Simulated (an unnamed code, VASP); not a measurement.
**K3Te2: VASP beside the unnamed code**

INCAR

```
PREC = Accurate
ENCUT = 500
EDIFF = 1E-7
ISMEAR = 0
SIGMA = 0.1
LREAL = F
LASPH = T
NELM = 120
ALGO = Normal
ISIF = 3
LWAVE = F
LCHARG = F
GGA = PE
IBRION = 2
NSW = 100
EDIFFG = -0.01
GGA_COMPAT = F
NELMIN = 4
```

The input KPOINTS:

```
Automatic mesh
0
Gamma
  6 6 6
```

Contents of POSCAR:

```
K3Te2
1.0
    4.9061031792      2.8325399912      5.0226968596
   -4.9061031792      2.8325399912      5.0226968596
    0.0000000000     -5.6650799824      5.0226968596
K Te
6 4
Direct
    0.0533127747      0.4466872253      0.7500000000
    0.7500000000      0.0533127747      0.4466872253
    0.4466872253      0.7500000000      0.0533127747
    0.9466872253      0.5533127747      0.2500000000
    0.2500000000      0.9466872253      0.5533127747
    0.5533127747      0.2500000000      0.9466872253
    0.8794124830      0.8794124830      0.8794124830
    0.6205875170      0.6205875170      0.6205875170
    0.1205875170      0.1205875170      0.1205875170
    0.3794124830      0.3794124830      0.3794124830
```

Input for the unnamed code:

```yaml
crystal:
  lattice:
    - [4.9061031792, 2.8325399912, 5.0226968596]
    - [-4.9061031792, 2.8325399912, 5.0226968596]
    - [0.0, -5.6650799824, 5.0226968596]
  atoms:
    - { symbol: K, position: [0.0533127747, 0.4466872253, 0.75] }
    - { symbol: K, position: [0.75, 0.0533127747, 0.4466872253] }
    - { symbol: K, position: [0.4466872253, 0.75, 0.0533127747] }
    - { symbol: K, position: [0.9466872253, 0.5533127747, 0.25] }
    - { symbol: K, position: [0.25, 0.9466872253, 0.5533127747] }
    - { symbol: K, position: [0.5533127747, 0.25, 0.9466872253] }
    - { symbol: Te, position: [0.879412483, 0.879412483, 0.879412483] }
    - { symbol: Te, position: [0.620587517, 0.620587517, 0.620587517] }
    - { symbol: Te, position: [0.120587517, 0.120587517, 0.120587517] }
    - { symbol: Te, position: [0.379412483, 0.379412483, 0.379412483] }
basis:
  ecutwfc: 420
kpoints:
  mp_grid: { grid: [6, 6, 6] }
hamiltonian:
  xc: pbe
scf:
  occupations: { method: gaussian, width: 0.1 }
output:
  forces: true
  stress: true
  eigenvalues: true
relax:
  adjacent_minimum: "off"
  f_tol: 0.01
  max_steps: 80
  cell: { stress_tol: 0.05 }
```

Alike in both runs: task relaxation of cell and atoms; functional PBE; k mesh 6 × 6 × 6; occupations gaussian, width 0.1 eV; no spin polarisation.

```csv
,VASP,unnamed code
version,VASP 6.6.1,unnamed code
potentials or method,"VASP PAW PBE potentials, release 64 (K_sv, Te)","scalar-relativistic, plane waves, PAW"
plane-wave cutoff (eV),500,420
valence electrons in the cell,78,118
```

|  | VASP | unnamed code | unnamed code less VASP |
| --- | --- | --- | --- |
| gap on the k mesh at the Fermi level, each at its own relaxed structure (eV) | none | none | - |
| relaxed volume (Å³/atom) | 41.96 | 41.88 | -0.076 |
| relaxed length of the cell vector where the two differ most in proportion (Å) | 7.575 | 7.571 | -0.0043 |

A gap of «none» marks a metal or a gap that the smearing closes. VASP's potentials hold 78 valence electrons a cell and the unnamed code's 118, so a difference there can come from the potentials and not from the codes.

Neither program's run includes spin-orbit coupling.

Time and hardware:

|  | VASP | unnamed code |
| --- | --- | --- |
| wall time | not given | 65 s |
| run on | 1 core | 1 thread |
| processor | Intel Xeon 6975P-C (Granite Rapids) | Intel Xeon 6975P-C (Granite Rapids) |
| launch command | `mpirun -np 1 vasp_std > vasp.out` | `dft run input.yaml --threads 1 --pin off --max-ram 2560MiB --backend cpu --events-out ev --progress --plain --runs-dir out` |

Each run was timed once on a shared host, so it is rough. The unnamed code's time covers its whole relaxation, of 2 steps. The unnamed code was a development build.
